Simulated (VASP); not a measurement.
BeTe, 12 atoms in the cell. The structure is orthorhombic, space group Ibam (No. 72). The conventional cell has a = 8.319 Å, b = 9.588 Å, c = 7.201 Å, α = 90.00°, β = 90.00°, γ = 90.00°. Within 3.3 Å of Be (site symmetry m) lie 4 Te at 2.43 to 2.52 Å and 1 Be at 3.27 Å. Within 3.3 Å of Be (site symmetry 222) lie 4 Te at 2.51 Å. Within 3.3 Å of Te (site symmetry m) lie 4 Be at 2.46 to 2.52 Å. Te (site symmetry 222) has 4 Be at 2.43 Å within 3.2 Å. The cell was generated, and may not be a known phase.

* Program: VASP 6.6.1
* Task: relaxation of cell and atoms
* Functional: PBE
* Potentials or basis: VASP PAW PBE potentials, release 64 (Be, Te)
* Cutoff: 600 eV
* k mesh: 6 × 6 × 6
* Occupations: gaussian, width 0.02 eV
* Spin: no spin polarisation
* Dipole correction: no
* Further INCAR settings: ALGO = Normal; EDIFF = 1e-06; IBRION = 2; EDIFFG = -0.01; NSW = 100; ISIF = 3

Potentials or basis: VASP PAW PBE potentials, release 64 (Be, Te).

The run is started by

```sh
$ cat potpaw_PBE.64/Be/POTCAR potpaw_PBE.64/Te/POTCAR > POTCAR
$ mpirun -np 2 vasp_std > vasp.out
```

Hardware: 2 MPI ranks on Intel(R) Xeon(R) 6975P-C (Granite Rapids) (shared host).

Problem. How long does it take, and how much memory?

Solution. Wall time 6.3 min on 2 MPI ranks on Intel(R) Xeon(R) 6975P-C (Granite Rapids), with other jobs on the host, peak memory 0.76 GiB a rank. Counts: scf iterations 30, k points 46, ion steps 4.
